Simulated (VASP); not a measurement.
# Ga3Se (Pm-3m) in VASP: a series of runs

Ga3Se is run at these levels: PBEsol; tasks: single point.

Everything below comes from runs of VASP 6.6.1. Logs are shortened: lines on timing, memory, paths and dates and some standing lists are left out, and cuts for length are marked.

## Step 1: The cell of the first run

The structure is cubic, space group Pm-3m (No. 221). The conventional cell has a = 4.432 Å, b = 4.432 Å, c = 4.432 Å, α = 90.00°, β = 90.00°, γ = 90.00°. Within 4.1 Å of Ga (site symmetry 4/mmm) lie 8 Ga at 3.13 Å and 4 Se at 3.13 Å. Within 4.1 Å of Se (site symmetry m-3m) lie 12 Ga at 3.13 Å.

## Step 2: Single point, PBEsol

File INCAR:

```
SYSTEM = Ga3Se
PREC = Accurate ; ENCUT = 500
EDIFF = 1E-6 ; ISMEAR = 1
SIGMA = 0.05 ; LREAL = .False.
LASPH = .True. ; NELM = 120
ALGO = Normal ; ISIF = 2
LWAVE = .False. ; LCHARG = .False.
GGA = PS ; NBANDS = 30
GGA_COMPAT = .False.
```

File KPOINTS:

```
Automatic mesh
0
Gamma
  10 10 10
  0 0 0
```

File POSCAR:

```
Ga3Se
1.0
    4.4324650000      0.0000000000      0.0000000000
    0.0000000000      4.4324650000      0.0000000000
    0.0000000000      0.0000000000      4.4324650000
Ga Se
3 1
Direct
    0.0000000000      0.5000000000      0.5000000000
    0.5000000000      0.0000000000      0.5000000000
    0.5000000000      0.5000000000      0.0000000000
    0.0000000000      0.0000000000      0.0000000000
```

Potentials or basis: VASP PAW PBE potentials, release 64 (Ga_d, Se).

On the command line:

```bash
$ cat potpaw_PBE.64/Ga_d/POTCAR potpaw_PBE.64/Se/POTCAR > POTCAR
$ mpirun -np 1 vasp_std > vasp.out
```

OUTCAR:

```text
SYSTEM = Ga3Se
   PREC = Accurate
   ENCUT = 500
   EDIFF = 1E-6
   ISMEAR = 1
   LREAL = .False.
   LASPH = .True.
   NELM = 120
   ISIF = 2
   GGA = PS

 ion  position               nearest neighbor table
   1  0.000  0.500  0.500-
   2  0.500  0.000  0.500-
   3  0.500  0.500  0.000-
   4  0.000  0.000  0.000-

  LATTYP: Found a simple cubic cell.
 ALAT       =     4.4324650000

  Lattice vectors:

 A1 = (   4.4324650000,   0.0000000000,   0.0000000000)
 A2 = (   0.0000000000,   4.4324650000,   0.0000000000)
 A3 = (   0.0000000000,   0.0000000000,   4.4324650000)

Analysis of symmetry for initial positions (statically):
=====================================================================
 Subroutine PRICEL returns:
 Original cell was already a primitive cell.

 Routine SETGRP: Setting up the symmetry group for a
 simple cubic supercell.

 Subroutine GETGRP returns: Found 48 space group operations
 (whereof 48 operations were pure point group operations)
 out of a pool of 48 trial point group operations.

The static configuration has the point symmetry O_h .

Analysis of symmetry for dynamics (positions and initial velocities):
=====================================================================
 Subroutine PRICEL returns:
 Original cell was already a primitive cell.

 Routine SETGRP: Setting up the symmetry group for a
 simple cubic supercell.

 Subroutine GETGRP returns: Found 48 space group operations
 (whereof 48 operations were pure point group operations)
 out of a pool of 48 trial point group operations.

The dynamic configuration has the point symmetry O_h .

 Subroutine INISYM returns: Found 48 space group operations
 (whereof 48 operations are pure point group operations),
 and found     1 'primitive' translations

----------------------------------------------------------------------------------------

                                     Primitive cell

  volume of cell :      87.0835

  direct lattice vectors                    reciprocal lattice vectors
     4.432465000  0.000000000  0.000000000     0.225608098  0.000000000  0.000000000
[... 78 lines left out ...]
   NGX,Y,Z   is equivalent  to a cutoff of  12.00, 12.00, 12.00 a.u.
   NGXF,Y,Z  is equivalent  to a cutoff of  24.00, 24.00, 24.00 a.u.
 SYSTEM =  Ga3Se
   PREC   = accura    normal or accurate (medium, high low for compatibility)
   ISTART =      0    job   : 0-new  1-cont  2-samecut
   ICHARG =      2    charge: 1-file 2-atom 10-const
   ISPIN  =      1    spin polarized calculation?
   LNONCOLLINEAR =      F non collinear calculations
   LSORBIT =      F    spin-orbit coupling
   LASPH  =      T    aspherical Exc in radial PAW
   ENCUT  =  500.0 eV  36.75 Ry    6.06 a.u.   8.08  8.08  8.08*2*pi/ulx,y,z
   NELM   =    120;   NELMIN=  2; NELMDL= -5     # of ELM steps
   EDIFF  = 0.1E-05   stopping-criterion for ELM
   LREAL  =      F    real-space projection
   EDIFFG = 0.1E-04   stopping-criterion for IOM
   NSW    =      0    number of steps for IOM
   IBRION =     -1    ionic relax: 0-MD 1-quasi-New 2-CG
   NFREE  =      0    steps in history (QN), initial steepest desc. (CG)
   ISIF   =      2    stress and relaxation
   ISYM   =      2    0-nonsym 1-usesym 2-fastsym
   POTIM  = 0.5000    time-step for ionic-motion
   TEBEG  =    0.0;   TEEND  =   0.0 temperature during run
   PSTRESS=    0.0 pullay stress
   NELECT =      45.0000    total number of electrons
   NUPDOWN=      -1.0000    fix difference up-down
   EMIN   =  10.00;   EMAX   =-10.00  energy-range for DOS
   EFERMI =   0.00;   METHOD = LEGACY
   ISMEAR =     1;   SIGMA  =   0.05  broadening in eV -4-tet -1-fermi 0-gaus
   EFERMI_NEDOS =   21; number of points for ismear=-14 and -15
   IALGO  =     38    algorithm
   IMIX   =      4    mixing-type and parameters
     AMIX     =   0.40;   BMIX     =  1.00
     AMIX_MAG =   1.60;   BMIX_MAG =  1.00
  volume/ion in A,a.u.               =      21.77       146.92
  Fermi-wavevector in a.u.,A,eV,Ry     =   1.313713  2.482557 23.481488  1.725841
  Thomas-Fermi vector in A             =   2.444016
   LORBIT       =      0    0 simple, 1 ext, 2 COOP (PROOUT), +10 PAW based schemes
   GGA     = PS    functional components
   LHFCALC =     F    Hartree Fock is set to
   AEXX    =    0.0000 exact exchange contribution
   IVDW    =     0    specifies the selected vdW correction
   LEPSILON=     F    determine dielectric tensor
   LRPA    =     F    only Hartree local field effects (RPA)
 non-spin polarized calculation
 Methfessel and Paxton  Order N= 1 SIGMA  =   0.05
  energy-cutoff  :      500.00
  volume of cell :       87.08
 maximum number of plane-waves:      2272
   NGX = 17   NGY = 17   NGZ = 17

 number of electron      44.9999958 magnetization

 Free energy of the ion-electron system (eV)
  ---------------------------------------------------
  ext. energy  EPLUGINS =         0.00000000
  ---------------------------------------------------
  free energy    TOTEN  =       -13.93558983 eV

  energy without entropy =      -13.93538597  energy(sigma->0) =      -13.93552187

 E-fermi :   4.4739     XC(G=0): -10.4084

 val. band max:        4.4431320440   @ k =   0.4000   0.0000   0.0000
 cond. band min:       4.4860923337   @ k =   0.2000   0.1000   0.1000
 fundamental gap:      0.0429602897
 Fermi energy:         4.4739392246

 k-point     1 :       0.0000    0.0000    0.0000
  band No.  band energies     occupation
      1     -10.4909      2.00000
      2     -10.4677      2.00000
      3     -10.4677      2.00000
      4     -10.4677      2.00000
      5     -10.4154      2.00000
      6     -10.4154      2.00000
[... 781 lines left out ...]
     29       9.6113      0.00000
     30      11.7594      0.00000

 [... further k-points ...]
[... 5 lines left out ...]
  --------------------------------------------------------------------------------------
  -------------------------------------------------------------------------------------
  Total       -1.9641531     -1.9641531     -1.9641531     -0.0000000     -0.0000000      0.0000000
  in kB      -36.1368236    -36.1368236    -36.1368236     -0.0000000     -0.0000000      0.0000000
  external PRESSURE =     -36.1368236 kB  Pullay stress =       0.0000000 kB

 VOLUME and BASIS-vectors are now :
 -----------------------------------------------------------------------------
  energy-cutoff  :      500.00
  volume of cell :       87.08
      direct lattice vectors                 reciprocal lattice vectors
     4.432465000  0.000000000  0.000000000     0.225608098  0.000000000  0.000000000
     0.000000000  4.432465000  0.000000000     0.000000000  0.225608098  0.000000000
     0.000000000  0.000000000  4.432465000     0.000000000  0.000000000  0.225608098

 POSITION                                       TOTAL-FORCE (eV/Angst)
 -----------------------------------------------------------------------------------
      0.00000      2.21623      2.21623         0.000000      0.000000      0.000000
      2.21623      0.00000      2.21623         0.000000      0.000000      0.000000
      2.21623      2.21623      0.00000         0.000000      0.000000      0.000000
      0.00000      0.00000      0.00000         0.000000      0.000000      0.000000
 -----------------------------------------------------------------------------------
    total drift:                                0.000000     -0.000000     -0.000000

  FREE ENERGIE OF THE ION-ELECTRON SYSTEM (eV)
  ---------------------------------------------------
  free  energy   TOTEN  =       -13.9355898270 eV

  energy  without entropy=      -13.9353859683  energy(sigma->0) =      -13.93552187
```

Wall time 90 s (1 thread of Intel Xeon 8481C, shared host); peak memory 0.25 GiB.

What came out:

| Item | Value |
| --- | --- |
| Free energy | -13.9356 eV |
| Pressure | -3.6 GPa |
| Band gap on the k mesh | zero (an odd number of electrons rules out a gap without spin polarisation) |

Caveat: the cell stands under tension; the PAW data sets were made with another functional, which shifts forces and pressure a little.

## Step 3: Single point, PBEsol

File INCAR:

```
SYSTEM = Ga3Se
PREC = Accurate ; ENCUT = 500
EDIFF = 1E-6 ; ISMEAR = 0
SIGMA = 0.01 ; LREAL = .FALSE.
LASPH = .TRUE. ; NELM = 120
ALGO = Normal ; ISIF = 2
LWAVE = .FALSE. ; LCHARG = .TRUE.
GGA = PS ; LELF = .TRUE.
LVHAR = .TRUE. ; NBANDS = 30
GGA_COMPAT = .FALSE.
```

File KPOINTS:

```
regular mesh
0
G
  5 5 5
  0 0 0
```

POSCAR is that of step 2.

Potentials or basis: VASP PAW PBE potentials, release 64 (Ga_d, Se).

On the command line:

```bash
$ cat potpaw_PBE.64/Ga_d/POTCAR potpaw_PBE.64/Se/POTCAR > POTCAR
$ mpirun -np 1 vasp_std > vasp.out
```

Run time: 15 s. Hardware: 1 thread of Intel Xeon 8481C, shared host; peak memory 0.18 GiB.

The run converged. Its results:

```yaml
Free_energy: -13.8530 eV
Pressure: -3.5 GPa
Band_gap_on_the_k_mesh: zero (an odd number of electrons rules out a gap without spin polarisation)
```

Levels at points of the mesh, in eV from the Fermi level:
```
           k point  band 19  band 20  band 21  band 22  band 23  band 24  band 25  band 26
(0.00, 0.00, 0.00)    -3.76    -3.76    -2.86    -2.86     1.59     1.59     1.59     4.37
```

Caveat: the cell stands under tension; the PAW data sets were made with another functional, which shifts forces and pressure a little.

The gap in the log of VASP goes by the Fermi energy; the results here count the filled bands.